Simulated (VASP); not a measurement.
Input of a VASP 6.6.1 run:

Contents of INCAR:

```
SYSTEM = Hf5S3
PREC = Accurate
ENCUT = 500
EDIFF = 1E-7
ISMEAR = 0
SIGMA = 0.1
LREAL = .False.
LASPH = .True.
NELM = 120
ALGO = Normal
ISIF = 4
LWAVE = .False.
LCHARG = .False.
GGA = PE
IBRION = 2
NSW = 50
EDIFFG = -0.01
GGA_COMPAT = .False.
NELMIN = 4
```

The input KPOINTS:

```
Automatic mesh
0
Gamma
  12 12 2
  0 0 0
```

POSCAR

```
Hf5S3
1.0
    3.2812329302      0.0000000000      0.0000000000
   -1.6406164651      2.8416310733      0.0000000000
    0.0000000000      0.0000000000     15.2448762753
Hf S
5 3
Direct
    0.0000000000      0.0000000000      0.2291765800
    0.0000000000      0.0000000000      0.7708234200
    0.0000000000      0.0000000000      0.0000000000
    0.3333333333      0.6666666667      0.3857408693
    0.3333333333      0.6666666667      0.6142591307
    0.3333333333      0.6666666667      0.1125278822
    0.3333333333      0.6666666667      0.8874721178
    0.6666666667      0.3333333333      0.5000000000
```

Potentials or basis: VASP PAW PBE potentials, release 64 (Hf_pv, S).

Command:

```console
$ cat potpaw_PBE.64/Hf_pv/POTCAR potpaw_PBE.64/S/POTCAR > POTCAR
$ mpirun -np 1 vasp_std > vasp.out
```

Task: What does it give for the band gap on the k mesh?

Result: Zero (bands 34 and 35 overlap by 0.76 eV).

Forces in eV/Å, atoms in the order of the input:
```
Hf   0.000  0.000  0.005
Hf   0.000  0.000 -0.005
Hf   0.000  0.000  0.000
Hf   0.000  0.000 -0.006
Hf   0.000  0.000  0.006
S    0.000  0.000  0.005
S    0.000  0.000 -0.005
S    0.000  0.000  0.000
```

Caveat: spin-orbit coupling is left out, which moves the levels of the heavy elements.

The PBE cell relaxation behind this (8 atoms in its input) took 18 min on one MPI rank of virtual AMD Turin. The host was shared, so the time is rough.
